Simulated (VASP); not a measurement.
Wanted: the native input for a VASP 6.6.1 run.

```
Task                   : single point
Functional             : PBEsol
Potentials or basis    : VASP PAW PBE potentials, release 64 (Ni, Al)
Cutoff                 : 520 eV
k mesh                 : 6 × 6 × 1
Occupations            : gaussian, width 0.1 eV
Spin                   : no spin polarisation
Dipole correction      : yes
Further INCAR settings : ALGO = Normal; EDIFF = 1e-06; NBANDS = 36
```

The structure of AlNi lies in POSCAR:

```
AlNi
1.0
    2.8621655562      0.0000000000      0.0000000000
    0.0000000000      2.8621655562      0.0000000000
    0.0000000000      0.0000000000     25.0175794467
Ni Al
4 4
Direct
    0.5000000000      0.5000000000      0.2997891949
    0.5000000000      0.5000000000      0.4141953692
    0.5000000000      0.5000000000      0.5286015436
    0.5000000000      0.5000000000      0.6430077179
    0.0000000000      0.0000000000      0.3569922821
    0.0000000000      0.0000000000      0.4713984564
    0.0000000000      0.0000000000      0.5858046308
    0.0000000000      0.0000000000      0.7002108051
```

One way to write it, as run:

INCAR

```
PREC = Accurate
ENCUT = 520
EDIFF = 1E-6
ISMEAR = 0
SIGMA = 0.1
LREAL = False
LASPH = True
NELM = 80
ALGO = Normal
ISIF = 2
LWAVE = False
LCHARG = False
LDIPOL = True
IDIPOL = 3
DIPOL = 0.5 0.5 0.500
GGA = PS
NBANDS = 36
```

KPOINTS

```
regular mesh
0
Gamma
  6 6 1
```

Potentials or basis: VASP PAW PBE potentials, release 64 (Ni, Al).

The run is started by

```sh
$ cat potpaw_PBE.64/Ni/POTCAR potpaw_PBE.64/Al/POTCAR > POTCAR
$ mpirun -np 1 vasp_std > vasp.out
```

It gave:

```json
{
  "Largest force": "1.023 eV/Å",
  "Band gap on the k mesh": "zero (bands 26 and 27 overlap by 1.31 eV)"
}
```

Caveat: the k points lie up to 0.37 Å⁻¹ apart, too coarse for converged energies and pressures of a metal; the PAW data sets were made with another functional, which shifts forces and pressure a little.

It took 8.1 min on 1 thread of Intel Xeon 8259CL, on a shared host, peak memory 0.31 GiB.
